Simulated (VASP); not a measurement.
Ir, 1 atom in the cell. It takes space group Pm-3m (No. 221, cubic). The conventional cell has a = 2.587 Å, b = 2.587 Å, c = 2.587 Å, α = 90.00°, β = 90.00°, γ = 90.00°. Within 3.4 Å of Ir (site symmetry m-3m) lie 6 Ir at 2.59 Å.  This cell differs from its parent crystal: volume scaled by 1.02.

| Quantity | Value |
| --- | --- |
| Program | VASP 6.6.1 |
| Task | electric field gradients |
| Functional | PBE |
| Potentials or basis | VASP PAW PBE potentials, release 64 (Ir) |
| Cutoff | 400 eV |
| k mesh | 14 × 14 × 14 |
| Occupations | fermi-dirac, width 0.05 eV |
| Spin | no spin polarisation |
| Dipole correction | no |
| Further INCAR settings | ALGO = Normal; EDIFF = 1e-08; NBANDS = 10 |

Potentials or basis: VASP PAW PBE potentials, release 64 (Ir).

The run is started by

```sh
$ cat potpaw_PBE.64/Ir/POTCAR > POTCAR
$ mpirun -np 1 vasp_std > vasp.out
```

Hardware: 1 thread of Intel(R) Xeon(R) 6975P-C (Granite Rapids), with other jobs on the host.

Estimate the wall time of this run.

It took 5.2 s on 1 thread of Intel(R) Xeon(R) 6975P-C (Granite Rapids), on a shared host, peak memory 0.13 GiB. Counts: scf iterations 14, k points 120.
